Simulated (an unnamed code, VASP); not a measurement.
## Ge in VASP and in the unnamed code

```xyz
2
Lattice="1.4881 -2.5947 0.0000 1.4881 2.5947 0.0000 0.0000 0.0000 4.7276" Properties=species:S:1:pos:R:3 pbc="T T T"
Ge    1.4881    0.8643    1.2819
Ge    1.4881   -0.8643    3.5457
```

Alike in both runs: task single point; functional PBE; k mesh 16 × 16 × 9; occupations fermi-dirac, width 0.02 eV; no spin polarisation.

|  | VASP | unnamed code |
| --- | --- | --- |
| version | VASP 6.6.1 | unnamed code |
| potentials or method | VASP PAW PBE potentials, release 64 (Ge_d) | scalar-relativistic, plane waves, PAW |
| plane-wave cutoff (eV) | 500 | 600 |
| valence electrons in the cell | 28 | 28 |

|  | VASP | unnamed code | unnamed code less VASP |
| --- | --- | --- | --- |
| pressure (GPa) | 4.5 | 4.5 | +0.03 |
| traceless stress, the component that is largest in VASP (GPa) | 2.84 | 2.83 | -0.002 |
| rms of the force components (eV/Å) | 0.174 | 0.172 | -0.0019 |

Atom by atom the forces differ by 0.002 eV/Å (rms over components). The functional is the same, so the differences come from potentials, cutoffs and numerics. The unnamed code's warnings: stress scf threshold loose.

Cost of the runs:

- unnamed code: 17 s of wall time on 2 threads of an Arm Neoverse V1, started by `dft run input.yaml --threads 2 --pin off --max-ram 4096MiB --backend cpu --events-out ev --progress --plain --runs-dir out`.

Each time is that of a single run on a host shared with other jobs, which can slow it. A time includes anything else that the run computed. The unnamed code was a development build.
